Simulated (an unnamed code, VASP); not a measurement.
# InSe in VASP and in the unnamed code

```
In Se
1.0
     0.00000    2.91476    2.91476
     2.91476    0.00000    2.91476
     2.91476    2.91476    0.00000
In Se
1 1
Direct
  0.00000 0.00000 0.00000
  0.50000 0.50000 0.50000
```

Alike in both runs: task single point; functional r2SCAN; dispersion D3(BJ); k mesh 14 × 14 × 14; occupations gaussian, width 0.05 eV; no spin polarisation.

|  | VASP | unnamed code |
| --- | --- | --- |
| version | VASP 6.6.1 | unnamed code |
| potentials or method | VASP PAW PBE potentials, release 64 (In_d, Se) | scalar-relativistic, plane waves, PAW |
| plane-wave cutoff (eV) | 520 | 500 |
| valence electrons in the cell | 19 | 29 |

```csv
,VASP,unnamed code,unnamed code less VASP
gap on the k mesh at the Fermi level (eV),none,none,-
pressure (GPa),0.1,0.0,-0.06
```

VASP's potentials were made for PBE, not for r2SCAN. A gap of «none» marks a metal or a gap that the smearing closes. VASP's potentials hold 19 valence electrons a cell and the unnamed code's 29, so a difference there can come from the potentials and not from the codes. The unnamed code's warnings: dispersion damping borrowed.

How long it took:

- unnamed code: 16 s of wall time on 1 thread of an Intel Xeon Platinum 8175M (Skylake/Cascade Lake), started by `dft run input.yaml --threads 1 --pin off --max-ram 2560MiB --backend cpu --events-out ev --progress --plain --runs-dir out`.

Each time is that of a single run on a shared host, so it is rough. A run may also have computed things that aren't shown. The unnamed code was a development build. These times show the scale of the cost.
